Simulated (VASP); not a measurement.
Mn:

```xyz
2
Lattice="2.5518 0.0000 0.0000 -1.2759 2.2099 0.0000 0.0000 0.0000 4.1671" Properties=species:S:1:pos:R:3 pbc="T T T"
Mn    0.0000    1.4733    1.0418
Mn    1.2759    0.7366    3.1253
```

* Program: VASP 6.6.1
* Task: relaxation of cell and atoms
* Functional: LDA
* Potentials or basis: VASP PAW LDA potentials, release 64 (Mn_pv)
* Cutoff: 600 eV
* k mesh: 14 × 14 × 8
* Occupations: fermi-dirac, width 0.1 eV
* Spin: no spin polarisation

At the start: pressure -36.3 GPa; volume 11.75 Å³/atom.

Question: How do energy, volume and symmetry change on relaxing?

Answer: Over 6 steps the energy falls by 221.6 meV/atom and the volume is 10.06 Å³/atom (-14.4 %); space group P6_3/mmc (No. 194, to 0.05 Å).

The path:
| step | energy change (eV) | largest force (eV/Å) | pressure (GPa) | volume (Å³) |
| --- | --- | --- | --- | --- |
| 1 | 0.0000 | 0.0000 | -36.29 | 23.50 |
| 2 | 1.2538 | 0.0000 | 149.74 | 15.56 |
| 3 | -0.4390 | 0.0000 | -4.07 | 20.37 |
| 4 | -0.4419 | 0.0000 | -1.09 | 20.19 |
| 5 | -0.4421 | 0.0000 | 0.16 | 20.12 |
| 6 | -0.4432 | 0.0000 | 0.03 | 20.12 |

Final structure:
```xyz
2
Lattice="2.4337 0.0000 0.0000 -1.2169 2.1077 0.0000 0.0000 0.0000 3.9224" Properties=species:S:1:pos:R:3 pbc="T T T"
Mn    0.0000    1.4051    0.9806
Mn    1.2169    0.7026    2.9418
```

Caveat: the run has no spin polarisation.

Run time: the LDA cell relaxation behind this (2 atoms in its input) took 1.8 min of wall time on one MPI rank of AMD EPYC 9R45 (Zen 5). Launch command: `mpirun -np 1 vasp_std > vasp.out`. The host was shared, so the time is rough.
